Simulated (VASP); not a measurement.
# ZnSiP2 (I-42d) in VASP: settings compared

Aim: see how the results for ZnSiP2 move with the level of theory and the settings. Levels: LDA, PBE. Tasks: single point.

Everything below comes from runs of VASP 6.6.1. Logs are shortened: lines on timing, memory, paths and dates and some standing lists are left out, and cuts for length are marked.

## Step 1: The cell of the first run

The structure is tetragonal, space group I-42d (No. 122). The conventional cell has a = 5.444 Å, b = 5.444 Å, c = 10.598 Å, α = 90.00°, β = 90.00°, γ = 90.00°. Within 3.2 Å of Zn (site symmetry -4) lie 4 P at 2.39 Å. P (site symmetry 2) has 2 Si at 2.28 Å and 2 Zn at 2.39 Å within 3.0 Å. Within 3.0 Å of Si (site symmetry -4) lie 4 P at 2.28 Å.

## Step 2: Single point, LDA

INCAR

```
PREC = Accurate ; ENCUT = 500
EDIFF = 1E-6 ; ISMEAR = -1
SIGMA = 0.05 ; LREAL = False
LASPH = True ; NELM = 120
ALGO = Normal ; ISIF = 2
LWAVE = False ; LCHARG = False
GGA = CA ; NBANDS = 36
GGA_COMPAT = False
```

KPOINTS

```
regular mesh
0
Gamma
  7 7 7
```

POSCAR

```
ZnSiP2
1.0
   -2.7220586492      2.7220586492      5.2988547169
    2.7220586492     -2.7220586492      5.2988547169
    2.7220586492      2.7220586492     -5.2988547169
Zn P Si
2 4 2
Direct
    0.7500000000      0.2500000000      0.5000000000
    0.0000000000      0.0000000000      0.0000000000
    0.1423012000      0.6250000000      0.0173012000
    0.6076988000      0.1250000000      0.9826988000
    0.8750000000      0.8576988000      0.4826988000
    0.3750000000      0.3923012000      0.5173012000
    0.2500000000      0.7500000000      0.5000000000
    0.5000000000      0.5000000000      0.0000000000
```

Potentials or basis: VASP PAW LDA potentials, release 64 (Zn, P, Si).

The run is started by

```sh
$ cat potpaw_LDA.64/Zn/POTCAR potpaw_LDA.64/P/POTCAR potpaw_LDA.64/Si/POTCAR > POTCAR
$ mpirun -np 1 vasp_std > vasp.out
```

OUTCAR:

```text
PREC = Accurate
   ENCUT = 500
   EDIFF = 1E-6
   ISMEAR = -1
   LREAL = False
   LASPH = True
   NELM = 120
   ISIF = 2
   GGA = CA

 ion  position               nearest neighbor table
   1  0.750  0.250  0.500-   3 2.39   5 2.39   6 2.39   4 2.39
   2  0.000  0.000  0.000-   6 2.39   3 2.39   4 2.39   5 2.39
   3  0.142  0.625  0.017-   7 2.28   8 2.28   2 2.39   1 2.39
   4  0.608  0.125  0.983-   7 2.28   8 2.28   1 2.39   2 2.39
   5  0.875  0.858  0.483-   7 2.28   8 2.28   2 2.39   1 2.39
   6  0.375  0.392  0.517-   7 2.28   8 2.28   1 2.39   2 2.39
   7  0.250  0.750  0.500-   3 2.28   4 2.28   5 2.28   6 2.28
   8  0.500  0.500  0.000-   3 2.28   4 2.28   5 2.28   6 2.28

  LATTYP: Found a body centered tetragonal cell.
 ALAT       =     5.4441172984
 C/A-ratio  =     1.9466350288

  Lattice vectors:

 A1 = (  -2.7220586492,   2.7220586492,   5.2988547169)
 A2 = (   2.7220586492,  -2.7220586492,   5.2988547169)
 A3 = (   2.7220586492,   2.7220586492,  -5.2988547169)

Analysis of symmetry for initial positions (statically):
=====================================================================
 Subroutine PRICEL returns:
 Original cell was already a primitive cell.

 Routine SETGRP: Setting up the symmetry group for a
 body centered tetragonal supercell.

 Subroutine GETGRP returns: Found  8 space group operations
 (whereof  4 operations were pure point group operations)
 out of a pool of 16 trial point group operations.

The static configuration has the point symmetry S_4 .
 The point group associated with its full space group is D_2d.

Analysis of symmetry for dynamics (positions and initial velocities):
=====================================================================
 Subroutine PRICEL returns:
 Original cell was already a primitive cell.

 Routine SETGRP: Setting up the symmetry group for a
 body centered tetragonal supercell.

 Subroutine GETGRP returns: Found  8 space group operations
 (whereof  4 operations were pure point group operations)
 out of a pool of 16 trial point group operations.

The dynamic configuration has the point symmetry S_4 .
 The point group associated with its full space group is D_2d.

 Subroutine INISYM returns: Found  8 space group operations
 (whereof  4 operations are pure point group operations),
 and found     1 'primitive' translations

----------------------------------------------------------------------------------------

                                     Primitive cell

  volume of cell :     157.0496

  direct lattice vectors                    reciprocal lattice vectors
    -2.722058649  2.722058649  5.298854717     0.000000000  0.183684507  0.094360013
     2.722058649 -2.722058649  5.298854717     0.183684507  0.000000000  0.094360013
     2.722058649  2.722058649 -5.298854717     0.183684507  0.183684507  0.000000000

  length of vectors
     6.549585322  6.549585322  6.549585322     0.206503777  0.206503777  0.259769120

  position of ions in fractional coordinates (direct lattice)
     0.750000000  0.250000000  0.500000000
     0.000000000  0.000000000  0.000000000
     0.142301200  0.625000000  0.017301200
     0.607698800  0.125000000  0.982698800
     0.875000000  0.857698800  0.482698800
     0.375000000  0.392301200  0.517301200
     0.250000000  0.750000000  0.500000000
     0.500000000  0.500000000  0.000000000

  ion indices of the primitive-cell ions
   primitive index   ion index
                 1           1
                 2           2
                 3           3
                 4           4
                 5           5
                 6           6
                 7           7
                 8           8

----------------------------------------------------------------------------------------

 KPOINTS: regular mesh

Automatic generation of k-mesh.
 Grid dimensions read from file:
 generate k-points for:    7    7    7

 Generating k-lattice:

  Cartesian coordinates                     Fractional coordinates (reciprocal lattice)
     0.000000000  0.026240644  0.013480002     0.142857143  0.000000000 -0.000000000
     0.026240644  0.000000000  0.013480002     0.000000000  0.142857143 -0.000000000
     0.026240644  0.026240644  0.000000000     0.000000000  0.000000000  0.142857143

  Length of vectors
     0.029500540  0.029500540  0.037109874

  Shift w.r.t. Gamma in fractional coordinates (k-lattice)
     0.000000000  0.000000000  0.000000000

 Subroutine IBZKPT returns following result:
 ===========================================

 Found     40 irreducible k-points:

 Following reciprocal coordinates:
            Coordinates               Weight
  0.000000  0.000000  0.000000      1.000000
  0.142857  0.000000  0.000000      8.000000
  0.285714  0.000000  0.000000      8.000000
  0.428571 -0.000000  0.000000      8.000000
  0.142857  0.142857  0.000000      8.000000
  0.285714  0.142857 -0.000000     16.000000
[... 16 lines left out ...]
 -0.142857  0.285714  0.142857      8.000000
 -0.428571  0.428571  0.142857      8.000000
 [... further k-points ...]
   k-points           NKPTS =     40   k-points in BZ     NKDIM =     40   number of bands    NBANDS=     36
   number of dos      NEDOS =    301   number of ions     NIONS =      8
   total plane-waves  NPLWV = 110592
   dimension x,y,z NGX =    48 NGY =   48 NGZ =   48
   dimension x,y,z NGXF=    96 NGYF=   96 NGZF=   96
   ions per type =               2   4   2
   NGX,Y,Z   is equivalent  to a cutoff of  12.18, 12.18, 12.18 a.u.
   NGXF,Y,Z  is equivalent  to a cutoff of  24.37, 24.37, 24.37 a.u.
 SYSTEM =  unknown system
   PREC   = accura    normal or accurate (medium, high low for compatibility)
   ISTART =      0    job   : 0-new  1-cont  2-samecut
   ICHARG =      2    charge: 1-file 2-atom 10-const
   ISPIN  =      1    spin polarized calculation?
   LNONCOLLINEAR =      F non collinear calculations
   LSORBIT =      F    spin-orbit coupling
   LASPH  =      T    aspherical Exc in radial PAW
   ENCUT  =  500.0 eV  36.75 Ry    6.06 a.u.  11.94 11.94 11.94*2*pi/ulx,y,z
   NELM   =    120;   NELMIN=  2; NELMDL= -5     # of ELM steps
   EDIFF  = 0.1E-05   stopping-criterion for ELM
   LREAL  =      F    real-space projection
   EDIFFG = 0.1E-04   stopping-criterion for IOM
   NSW    =      0    number of steps for IOM
   IBRION =     -1    ionic relax: 0-MD 1-quasi-New 2-CG
   NFREE  =      0    steps in history (QN), initial steepest desc. (CG)
   ISIF   =      2    stress and relaxation
   ISYM   =      2    0-nonsym 1-usesym 2-fastsym
   POTIM  = 0.5000    time-step for ionic-motion
   TEBEG  =    0.0;   TEEND  =   0.0 temperature during run
   PSTRESS=    0.0 pullay stress
   NELECT =      52.0000    total number of electrons
   NUPDOWN=      -1.0000    fix difference up-down
   EMIN   =  10.00;   EMAX   =-10.00  energy-range for DOS
   EFERMI =   0.00;   METHOD = LEGACY
   ISMEAR =    -1;   SIGMA  =   0.05  broadening in eV -4-tet -1-fermi 0-gaus
   EFERMI_NEDOS =   21; number of points for ismear=-14 and -15
   IALGO  =     38    algorithm
   IMIX   =      4    mixing-type and parameters
     AMIX     =   0.40;   BMIX     =  1.00
     AMIX_MAG =   1.60;   BMIX_MAG =  1.00
  volume/ion in A,a.u.               =      19.63       132.48
  Fermi-wavevector in a.u.,A,eV,Ry     =   1.132566  2.140240 17.452280  1.282706
  Thomas-Fermi vector in A             =   2.269268
   LORBIT       =      0    0 simple, 1 ext, 2 COOP (PROOUT), +10 PAW based schemes
   GGA     = CA    functional components
   LHFCALC =     F    Hartree Fock is set to
   AEXX    =    0.0000 exact exchange contribution
   IVDW    =     0    specifies the selected vdW correction
   LEPSILON=     F    determine dielectric tensor
   LRPA    =     F    only Hartree local field effects (RPA)
 non-spin polarized calculation
  energy-cutoff  :      500.00
  volume of cell :      157.05
 maximum number of plane-waves:      4006
   NGX = 23   NGY = 23   NGZ = 23

 number of electron      51.9999989 magnetization

 Free energy of the ion-electron system (eV)
  ---------------------------------------------------
  ext. energy  EPLUGINS =         0.00000000
  ---------------------------------------------------
  free energy    TOTEN  =       -42.17764632 eV

  energy without entropy =      -42.17764625  energy(sigma->0) =      -42.17764628

 E-fermi :   4.7801     XC(G=0):  -9.9146

 val. band max:        4.1573965018   @ k =   0.0000   0.0000   0.0000
 cond. band min:       5.4244184835   @ k =   0.0000   0.0000   0.0000
 fundamental gap:      1.2670219817
 Fermi energy:         4.7801481167

 k-point     1 :       0.0000    0.0000    0.0000
  band No.  band energies     occupation
      1      -8.6082      2.00000
      2      -5.7905      2.00000
      3      -5.7830      2.00000
      4      -5.7830      2.00000
      5      -4.2828      2.00000
      6      -2.6753      2.00000
[... 28 lines left out ...]
     35       9.1369      0.00000
     36       9.5088      0.00000

 k-point     2 :       0.1429    0.0000    0.0000
  band No.  band energies     occupation
      1      -8.5189      2.00000
      2      -6.0075      2.00000
      3      -5.8564      2.00000
      4      -5.8185      2.00000
      5      -4.0782      2.00000
      6      -2.7033      2.00000
[... 28 lines left out ...]
     35       9.1242      0.00000
     36       9.7190      0.00000

 k-point     3 :       0.2857    0.0000    0.0000
  band No.  band energies     occupation
      1      -8.2658      2.00000
      2      -6.4855      2.00000
      3      -5.9907      2.00000
      4      -5.9048      2.00000
      5      -3.7162      2.00000
      6      -2.8522      2.00000
[... 28 lines left out ...]
     35       9.0245      0.00000
     36       9.8889      0.00000

 k-point     4 :       0.4286   -0.0000    0.0000
  band No.  band energies     occupation
      1      -7.9338      2.00000
      2      -6.9679      2.00000
      3      -6.0884      2.00000
      4      -5.9683      2.00000
      5      -3.4829      2.00000
      6      -2.9520      2.00000
[... 28 lines left out ...]
     35       9.3394      0.00000
     36       9.3728      0.00000

 k-point     5 :       0.1429    0.1429    0.0000
  band No.  band energies     occupation
      1      -8.3929      2.00000
      2      -6.2539      2.00000
      3      -5.9416      2.00000
      4      -5.8832      2.00000
      5      -3.8279      2.00000
      6      -2.7800      2.00000
[... 655 lines left out ...]
 k-point    22 :      -0.2857    0.2857    0.1429
  band No.  band energies     occupation
      1      -7.9785      2.00000
      2      -6.7377      2.00000
      3      -6.3305      2.00000
      4      -5.8440      2.00000
      5      -3.4739      2.00000
      6      -2.9242      2.00000
[... 28 lines left out ...]
     35       9.5654      0.00000
     36       9.9278      0.00000

 k-point    23 :      -0.1429    0.2857    0.1429
  band No.  band energies     occupation
      1      -8.0265      2.00000
      2      -6.7676      2.00000
      3      -6.2850      2.00000
      4      -5.8003      2.00000
      5      -3.5256      2.00000
      6      -2.9259      2.00000
[... 28 lines left out ...]
     35       9.7961      0.00000
     36      10.1078      0.00000

 k-point    24 :      -0.4286    0.4286    0.1429
  band No.  band energies     occupation
      1      -7.5222      2.00000
      2      -7.1300      2.00000
      3      -6.3719      2.00000
      4      -6.1123      2.00000
      5      -3.1488      2.00000
      6      -3.0087      2.00000
[... 28 lines left out ...]
     35       9.1545      0.00000
     36       9.4927      0.00000

 [... further k-points ...]

------------------------ aborting loop because EDIFF is reached ----------------------------------------

  FORCE on cell =-STRESS in cart. coord.  units (eV):
  Direction    XX          YY          ZZ          XY          YZ          ZX
  --------------------------------------------------------------------------------------
  -------------------------------------------------------------------------------------
  Total       -5.7736105     -5.7736105     -5.5809721      0.0000000      0.0000000      0.0000000
  in kB      -58.9007879    -58.9007879    -56.9355436      0.0000000      0.0000000      0.0000000
  external PRESSURE =     -58.2457065 kB  Pullay stress =       0.0000000 kB

 VOLUME and BASIS-vectors are now :
 -----------------------------------------------------------------------------
  energy-cutoff  :      500.00
  volume of cell :      157.05
      direct lattice vectors                 reciprocal lattice vectors
    -2.722058649  2.722058649  5.298854717     0.000000000  0.183684507  0.094360013
     2.722058649 -2.722058649  5.298854717     0.183684507  0.000000000  0.094360013
     2.722058649  2.722058649 -5.298854717     0.183684507  0.183684507  0.000000000

 POSITION                                       TOTAL-FORCE (eV/Angst)
 -----------------------------------------------------------------------------------
      0.00000      2.72206      2.64943         0.000000     -0.000000      0.000000
      0.00000      0.00000      0.00000         0.000000     -0.000000      0.000000
      1.36103     -1.26684      3.97414         0.000000     -0.104996      0.000000
      1.36103      3.98890     -1.32471         0.000000      0.104996      0.000000
      1.26684      1.36103      6.62357         0.104996     -0.000000      0.000000
      1.45522      1.36103      1.32471        -0.104996      0.000000      0.000000
      2.72206      0.00000      2.64943         0.000000     -0.000000     -0.000000
      0.00000      0.00000      5.29885         0.000000     -0.000000      0.000000
 -----------------------------------------------------------------------------------
    total drift:                                0.000003      0.000003      0.000002

  FREE ENERGIE OF THE ION-ELECTRON SYSTEM (eV)
  ---------------------------------------------------
  free  energy   TOTEN  =       -42.1776463167 eV

  energy  without entropy=      -42.1776462512  energy(sigma->0) =      -42.17764628
```

It took 3.1 min on 1 thread of Intel Xeon Platinum 8259CL at 2.50GHz (Skylake/Cascade Lake), shared host; peak memory 0.37 GiB.

What came out:

```yaml
Free_energy: -42.1776 eV
Pressure: -5.8 GPa
Largest_force: 0.105 eV/Å
Band_gap_on_the_k_mesh: 1.27 eV
```

Forces in eV/Å, atoms in the order of the input:
```
Zn   0.000  0.000  0.000
Zn   0.000  0.000  0.000
P    0.000 -0.105  0.000
P    0.000  0.105  0.000
P    0.105  0.000  0.000
P   -0.105  0.000  0.000
Si   0.000  0.000  0.000
Si   0.000  0.000  0.000
```

Caveat: the cell stands under tension; an odd mesh through Γ misses points on the zone boundary, where band edges can lie.

## Step 3: Single point, LDA

This run uses another cell than the first one, of 20.01 Å³/atom.

INCAR

```
PREC = Accurate
ENCUT = 500
EDIFF = 1E-6
ISMEAR = -1
SIGMA = 0.05
LREAL = F
LASPH = T
NELM = 120
ALGO = Normal
ISIF = 2
LWAVE = F
LCHARG = T
LELF = T
LVHAR = T
NBANDS = 36
GGA_COMPAT = F
```

KPOINTS is that of step 2.

Edit POSCAR of step 2 so:

```diff
@@ -2,5 +2,5 @@
 1.0
-   -2.7220586492      2.7220586492      5.2988547169
-    2.7220586492     -2.7220586492      5.2988547169
-    2.7220586492      2.7220586492     -5.2988547169
+   -2.7393970699      2.7393970699      5.3326062938
+    2.7393970699     -2.7393970699      5.3326062938
+    2.7393970699      2.7393970699     -5.3326062938
 Zn P Si
```

Potentials or basis: VASP PAW LDA potentials, release 64 (Zn, P, Si).

The run is started by

```sh
$ cat potpaw_LDA.64/Zn/POTCAR potpaw_LDA.64/P/POTCAR potpaw_LDA.64/Si/POTCAR > POTCAR
$ mpirun -np 1 vasp_std > vasp.out
```

Wall time 3.3 min (1 thread of Intel Xeon Platinum 8259CL at 2.50GHz (Skylake/Cascade Lake), shared host); peak memory 0.37 GiB.

Results (log left out):

* Free energy: -42.0555 eV
* Pressure: -7.1 GPa
* Largest force: 0.068 eV/Å
* Band gap on the k mesh: 1.30 eV

Forces in eV/Å, atoms in the order of the input:
```
Zn   0.000  0.000  0.000
Zn   0.000  0.000  0.000
P    0.000 -0.068  0.000
P    0.000  0.068  0.000
P    0.068  0.000  0.000
P   -0.068  0.000  0.000
Si   0.000  0.000  0.000
Si   0.000  0.000  0.000
```

Stress tensor (GPa, compression positive):
```
-7.20  0.00  0.00
 0.00 -7.20  0.00
 0.00  0.00 -7.00
```

Levels at points of the mesh, in eV from the valence-band top:
| k point | band 23 | band 24 | band 25 | band 26 | band 27 | band 28 | band 29 | band 30 |
| --- | --- | --- | --- | --- | --- | --- | --- | --- |
| (0.00, 0.00, 0.00) | -2.20 | -0.12 | -0.12 | 0.00 | 1.30 | 1.82 | 1.98 | 3.19 |

Caveat: the cell stands under tension; an odd mesh through Γ misses points on the zone boundary, where band edges can lie.

(Part 1 of 2 ends here.)
